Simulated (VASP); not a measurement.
Crystal: Sb.

```xyz
1
Lattice="0.0000 2.4101 2.4101 2.4101 0.0000 2.4101 2.4101 2.4101 0.0000" Properties=species:S:1:pos:R:3 pbc="T T T"
Sb    0.0000    0.0000    0.0000
```

This isn't the form of Sb at room conditions, which is rhombohedral.

| Quantity | Value |
| --- | --- |
| Program | VASP 6.6.1 |
| Task | relaxation of cell and atoms |
| Functional | LDA |
| Potentials or basis | VASP PAW LDA potentials, release 64 (Sb) |
| Cutoff | 500 eV |
| k mesh | 14 × 14 × 14 |
| Occupations | fermi-dirac, width 0.08 eV |
| Spin | no spin polarisation |

At the start: pressure -4.9 GPa; volume 28.00 Å³/atom.

Question: Where does the relaxation end?

Answer: Over 3 steps the energy falls by 37.1 meV/atom and the volume is 25.76 Å³/atom (-8.0 %); space group Fm-3m (No. 225, to 0.1 Å) before and after.

The path:
| step | energy change (eV) | largest force (eV/Å) | pressure (GPa) | volume (Å³) |
| --- | --- | --- | --- | --- |
| 1 | 0.0000 | 0.0000 | -4.91 | 28.00 |
| 2 | -0.0260 | 0.0000 | 3.40 | 24.67 |
| 3 | -0.0371 | 0.0000 | 0.00 | 25.76 |

Final structure:
```
CELL_PARAMETERS angstrom
0.00000 2.34412 2.34412
2.34412 0.00000 2.34412
2.34412 2.34412 0.00000
ATOMIC_POSITIONS crystal
Sb 0.00000 0.00000 0.00000
```

Caveat: an odd number of electrons without spin polarisation forces a metal; a magnetic or distorted state may lie lower.

The LDA cell relaxation behind this took 58 s of wall time on one MPI rank of AMD EPYC (Zen 3). Command: `mpirun -np 1 vasp_std > vasp.out`. The host was shared with other jobs.
